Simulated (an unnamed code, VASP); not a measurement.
# Si4Cl: VASP beside the unnamed code

INCAR

```
PREC = Accurate
ENCUT = 400
EDIFF = 1E-6
ISMEAR = 0
SIGMA = 0.05
LREAL = F
LASPH = T
NELM = 200
ALGO = Normal
ISIF = 2
LWAVE = F
LCHARG = T
ISPIN = 2
MAGMOM = 0 0 0 0 1
LORBIT = 11
LDIPOL = T
IDIPOL = 3
DIPOL = 0.5 0.5 0.327
GGA = PE
IVDW = 12
LELF = T
LVHAR = T
LVACPOTAV = T
NBANDS = 24
GGA_COMPAT = F
NELMDL = -8
```

File KPOINTS:

```
regular mesh
0
Gamma
  9 9 1
```

Contents of POSCAR:

```
Si4Cl
1.0
    3.8333442603      0.0000000000      0.0000000000
   -1.9166721302      3.3197735109      0.0000000000
    0.0000000000      0.0000000000     21.0083834853
Si Cl
4 1
Direct
    0.3333333333      0.6666666667      0.1904001801
    0.0000000000      0.0000000000      0.2276461739
    0.0000000000      0.0000000000      0.3452231042
    0.6666666667      0.3333333333      0.3764394101
    1.0000000000      1.0000000000      0.4954395226
```

Input for the unnamed code:

```yaml
crystal:
  lattice:
    - [3.8333442603, 0.0, 0.0]
    - [-1.9166721302, 3.3197735109, 0.0]
    - [0.0, 0.0, 21.0083834853]
  atoms:
    - { symbol: Si, position: [0.3333333333, 0.6666666667, 0.1904001801] }
    - { symbol: Si, position: [0.0, 0.0, 0.2276461739] }
    - { symbol: Si, position: [0.0, 0.0, 0.3452231042] }
    - { symbol: Si, position: [0.6666666667, 0.3333333333, 0.3764394101] }
    - { symbol: Cl, position: [1.0, 1.0, 0.4954395226], spin: 1.0 }
basis:
  ecutwfc: 420
kpoints:
  mp_grid: { grid: [9, 9, 1] }
hamiltonian:
  xc: pbe
  pseudopotentials: { kind: paw, paw: { folder: soft_1 } }
  dispersion: d3bj
scf:
  occupations: { method: gaussian, width: 0.05 }
output:
  forces: true
  eigenvalues: true
  populations: true
magnetization:
  spin_polarized: true
efield:
  axis: 3
  dipole_correction: true
  ramp_width: 0.04
```

Alike in both runs: task single point; functional PBE; dispersion D3(BJ); k mesh 9 × 9 × 1; occupations gaussian, width 0.05 eV; collinear spin.

|  | VASP | unnamed code |
| --- | --- | --- |
| version | VASP 6.6.1 | unnamed code |
| potentials or method | VASP PAW PBE potentials, release 64 (Si, Cl) | scalar-relativistic, plane waves, PAW |
| plane-wave cutoff (eV) | 400 | 420 |
| valence electrons in the cell | 23 | 23 |

```tsv
	VASP	unnamed code	unnamed code less VASP
gap on the k mesh at the Fermi level (eV)	none	none	-
rms of the force components (eV/Å)	0.501	0.502	+0.0012
net moment per atom (μB)	0.17	0.17	0.000
size of the moment on the site where the two differ most (μB)	0.17	0.20	+0.036
work function, face that differs most (eV)	4.81	4.80	-0.006
```

Site moments also hang on the region over which each program counts them. Atom by atom the forces differ by 0.003 eV/Å (rms over components). A gap of «none» marks a metal or a gap that the smearing closes.

Time and hardware:

- unnamed code: 42 s of wall time on 1 thread of an Arm Neoverse N1, started by `dft run input.yaml --threads 1 --pin off --max-ram 3072MiB --backend cpu --events-out ev --progress --plain --runs-dir out`.

Each time is that of a single run on a host shared with other jobs, which can slow it. A run may also have computed things that aren't shown. The unnamed code was a development build.
